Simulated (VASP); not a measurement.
Crystal: CmP.

```xyz
2
Lattice="3.8400 0.0000 0.0000 -1.9200 3.3255 0.0000 0.0000 0.0000 3.5261" Properties=species:S:1:pos:R:3 pbc="T T T"
Cm    0.0000    0.0000    0.0000
P     1.9200    1.1085    1.7630
```

Base run:

| Quantity | Value |
| --- | --- |
| Program | VASP 6.6.1 |
| Functional | LDA |
| Potentials or basis | VASP PAW LDA potentials, release 64 (Cm, P) |
| Cutoff | 500 eV |
| k mesh | 10 × 10 × 10 |
| Occupations | gaussian, width 0.05 eV |
| Spin | collinear spin |
| Starting moments | [7.0, 0.0] μB |
| Hubbard terms | Cm f U = 6.0 eV |

Its results: band gap on the k mesh zero (filled and empty bands overlap); pressure 3.9 GPa; net moment 7.04 μB per cell; site moments Cm +6.88; P -0.09 μB.

**Question.** The run is repeated on the same cell with these changes: hubbard terms from Cm f U = 6.0 eV to none; moments at the start from [7.0, 0.0] to [7.23, 0.0]. What comes out?

**Answer.** Band gap on the k mesh zero (filled and empty bands overlap); pressure -0.6 GPa; net moment 6.98 μB per cell; site moments Cm +6.62; P -0.06 μB.

Caveats: the magnetic or orbital state may not be the lowest; spin-orbit coupling is left out, which moves the levels of the heavy elements; the cell stands under pressure (at least some runs); the U is typed as a test and isn't derived for this compound (at least some runs).

Wall-clock times with 2 atoms in the input: LDA+U single point, 5.4 min; LDA single point, 6.7 min. They ran on one MPI rank of Intel Xeon 8259CL. Launch command: `mpirun -np 1 vasp_std > vasp.out`. Each time covers all that its run computed. The hosts were shared, so the times are rough.
